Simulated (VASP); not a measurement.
# HfS2 in VASP: single point with PBE+D3(BJ)

Aim: the single point of HfS2 with PBE+D3(BJ).

Program: VASP 6.6.1. These are calculated values, not measurements. Logs are shortened: lines on timing, memory, paths and dates and some standing lists are left out, and cuts for length are marked.

## Step 1: The cell of the first run

The cell holds a slab with vacuum, 3 atoms: a = 3.648 Å, b = 3.648 Å, c = 23.980 Å, α = 90.00°, β = 90.00°, γ = 120.00°.

## Step 2: Single point, PBE+D3(BJ)

INCAR reads:

```
SYSTEM = HfS2
PREC = Accurate
ENCUT = 400
EDIFF = 1E-6
ISMEAR = 0
SIGMA = 0.04
LREAL = .False.
LASPH = .True.
NELM = 120
ALGO = Normal
ISIF = 2
LWAVE = .False.
LCHARG = .False.
LDIPOL = .True.
IDIPOL = 3
DIPOL = 0.5 0.5 0.377
GGA = PE
IVDW = 12
NBANDS = 18
GGA_COMPAT = .False.
NELMDL = -8
```

KPOINTS reads:

```
regular mesh
0
Gamma
  12 12 1
  0 0 0
```

POSCAR reads:

```
HfS2
1.0
    3.6484476651      0.0000000000      0.0000000000
   -1.8242238325      3.1596483623      0.0000000000
    0.0000000000      0.0000000000     23.9800000000
S Hf
2 1
Direct
    0.3333333333      0.6666666667      0.3168106024
    0.6666666667      0.3333333333      0.4368532731
    0.0000000000      0.0000000000      0.3769107683
```

Potentials or basis: VASP PAW PBE potentials, release 64 (S, Hf_pv).

The run is started by

```
$ cat potpaw_PBE.64/S/POTCAR potpaw_PBE.64/Hf_pv/POTCAR > POTCAR
$ mpirun -np 1 vasp_std > vasp.out
```

OUTCAR:

```text
SYSTEM = HfS2
   PREC = Accurate
   ENCUT = 400
   EDIFF = 1E-6
   ISMEAR = 0
   LREAL = .False.
   LASPH = .True.
   NELM = 120
   ISIF = 2
   GGA = PE
   IVDW = 12
   NELMDL = -8
 IVDW          = 12

 ion  position               nearest neighbor table
   1  0.333  0.667  0.317-   3 2.55   3 2.55   3 2.55
   2  0.667  0.333  0.437-   3 2.55   3 2.55   3 2.55
   3  0.000  0.000  0.377-   2 2.55   2 2.55   2 2.55   1 2.55   1 2.55   1 2.55

  LATTYP: Found a hexagonal cell.
 ALAT       =     3.6484476651
 C/A-ratio  =     6.5726583471

  Lattice vectors:

 A1 = (   3.6484476651,   0.0000000000,   0.0000000000)
 A2 = (  -1.8242238325,   3.1596483623,   0.0000000000)
 A3 = (   0.0000000000,   0.0000000000,  23.9800000000)

Analysis of symmetry for initial positions (statically):
=====================================================================
 Subroutine PRICEL returns:
 Original cell was already a primitive cell.

 Routine SETGRP: Setting up the symmetry group for a
 hexagonal supercell.

 Subroutine GETGRP returns: Found  6 space group operations
 (whereof  6 operations were pure point group operations)
 out of a pool of 24 trial point group operations.

The static configuration has the point symmetry C_3v.

Analysis of symmetry for dynamics (positions and initial velocities):
=====================================================================
 Subroutine PRICEL returns:
 Original cell was already a primitive cell.

 Routine SETGRP: Setting up the symmetry group for a
 hexagonal supercell.

 Subroutine GETGRP returns: Found  6 space group operations
 (whereof  6 operations were pure point group operations)
 out of a pool of 24 trial point group operations.

The dynamic configuration has the point symmetry C_3v.

 Subroutine INISYM returns: Found  6 space group operations
 (whereof  6 operations are pure point group operations),
 and found     1 'primitive' translations

----------------------------------------------------------------------------------------

                                     Primitive cell

  volume of cell :     276.4369

  direct lattice vectors                    reciprocal lattice vectors
     3.648447665  0.000000000  0.000000000     0.274089172  0.158245457  0.000000000
    -1.824223832  3.159648362  0.000000000     0.000000000  0.316490915  0.000000000
     0.000000000  0.000000000 23.980000000     0.000000000  0.000000000  0.041701418

  length of vectors
     3.648447665  3.648447665 23.980000000     0.316490915  0.316490915  0.041701418

  position of ions in fractional coordinates (direct lattice)
[... 83 lines left out ...]
   POTIM  = 0.5000    time-step for ionic-motion
   TEBEG  =    0.0;   TEEND  =   0.0 temperature during run
   PSTRESS=    0.0 pullay stress
   NELECT =      22.0000    total number of electrons
   NUPDOWN=      -1.0000    fix difference up-down
   EMIN   =  10.00;   EMAX   =-10.00  energy-range for DOS
   EFERMI =   0.00;   METHOD = LEGACY
   ISMEAR =     0;   SIGMA  =   0.04  broadening in eV -4-tet -1-fermi 0-gaus
   EFERMI_NEDOS =   21; number of points for ismear=-14 and -15
   IALGO  =     38    algorithm
   IMIX   =      4    mixing-type and parameters
     AMIX     =   0.40;   BMIX     =  1.00
     AMIX_MAG =   1.60;   BMIX_MAG =  1.00
  volume/ion in A,a.u.               =      92.15       621.83
  Fermi-wavevector in a.u.,A,eV,Ry     =   0.704180  1.330707  6.746714  0.495870
  Thomas-Fermi vector in A             =   1.789352
   LORBIT       =      0    0 simple, 1 ext, 2 COOP (PROOUT), +10 PAW based schemes
   GGA     = PE    functional components
   LHFCALC =     F    Hartree Fock is set to
   AEXX    =    0.0000 exact exchange contribution
   IVDW    =    12    specifies the selected vdW correction
   LEPSILON=     F    determine dielectric tensor
   LRPA    =     F    only Hartree local field effects (RPA)
 non-spin polarized calculation
 Gauss-broadening in eV      SIGMA  =   0.04
  energy-cutoff  :      400.00
  volume of cell :      276.44
 maximum number of plane-waves:      5076
 NGX is ok and might be reduce to    24
   NGX = 11   NGY = 11   NGZ = 79

 number of electron      22.0000004 magnetization

 dipolmoment           0.000000      0.000000     -0.000793 electrons x Angstroem

 Free energy of the ion-electron system (eV)
  ---------------------------------------------------
  ext. energy  EPLUGINS =         0.00000000
  ---------------------------------------------------
  free energy    TOTEN  =       -22.92254332 eV

  energy without entropy =      -22.92254332  energy(sigma->0) =      -22.92254332

 E-fermi :  -3.9012     XC(G=0):  -2.7563

 val. band max:       -4.0946237133   @ k =   0.0000   0.0000   0.0000
 cond. band min:      -2.7600611342   @ k =   0.5000  -0.0000   0.0000
 fundamental gap:      1.3345625791
 Fermi energy:        -3.9012056351

 k-point     1 :       0.0000    0.0000    0.0000
  band No.  band energies     occupation
      1     -34.7502      2.00000
      2     -34.6395      2.00000
      3     -34.6395      2.00000
      4     -16.8570      2.00000
      5     -15.4619      2.00000
      6      -8.0824      2.00000
[... 376 lines left out ...]
      5     -15.4162      2.00000
      6      -7.7785      2.00000
[... 10 lines left out ...]
     17       3.9008      0.00000
     18       5.0518      0.00000

------------------------ aborting loop because EDIFF is reached ----------------------------------------

 vacuum level on the upper side and lower side of the slab       (xc-potential included)        -0.073        -0.058

 Edisp (eV)   -0.67535

 E8    (eV) :    -0.3099

  FORCE on cell =-STRESS in cart. coord.  units (eV):
  Direction    XX          YY          ZZ          XY          YZ          ZX
  --------------------------------------------------------------------------------------
  -------------------------------------------------------------------------------------
  Total      -0.78682    -0.78682    -0.12461    -0.00000     0.00000     0.00000
  in kB      -4.56026    -4.56026    -0.72224    -0.00000     0.00000     0.00000
  external pressure =       -3.28 kB  Pullay stress =        0.00 kB

 VOLUME and BASIS-vectors are now :
 -----------------------------------------------------------------------------
  energy-cutoff  :      400.00
  volume of cell :      276.44
      direct lattice vectors                 reciprocal lattice vectors
     3.648447665  0.000000000  0.000000000     0.274089172  0.158245457  0.000000000
    -1.824223832  3.159648362  0.000000000     0.000000000  0.316490915  0.000000000
     0.000000000  0.000000000 23.980000000     0.000000000  0.000000000  0.041701418

 POSITION                                       TOTAL-FORCE (eV/Angst)
 -----------------------------------------------------------------------------------
     -0.00000      2.10643      7.59712        -0.000000     -0.000000      0.049908
      1.82422      1.05322     10.47574         0.000000      0.000000     -0.017133
      0.00000      0.00000      9.03832        -0.000000     -0.000000     -0.032775
 -----------------------------------------------------------------------------------
    total drift:                                0.000000     -0.000000     -0.000250

  FREE ENERGIE OF THE ION-ELECTRON SYSTEM (eV)
  ---------------------------------------------------
  free  energy   TOTEN  =       -23.5978971451 eV

  energy  without entropy=      -23.5978971451  energy(sigma->0) =      -23.59789715

 vacuum level on the upper side and lower side of the slab         2.218         2.231
```

Run time: 62 s. Hardware: 1 thread of Intel Xeon 8481C, shared host; peak memory 0.3 GiB.

What came out:

| Property | Result |
| --- | --- |
| Free energy | -23.5979 eV |
| Largest force | 0.050 eV/Å |
| Band gap on the k mesh | 1.33 eV (least direct gap 2.09 eV) |
| Dispersion energy per atom | -0.225 eV |

Forces in eV/Å, atoms in the order of the input:
```
S    0.000  0.000  0.050
S    0.000  0.000 -0.017
Hf   0.000  0.000 -0.033
```

Caveat: spin-orbit coupling is left out, which moves the levels of the heavy elements.
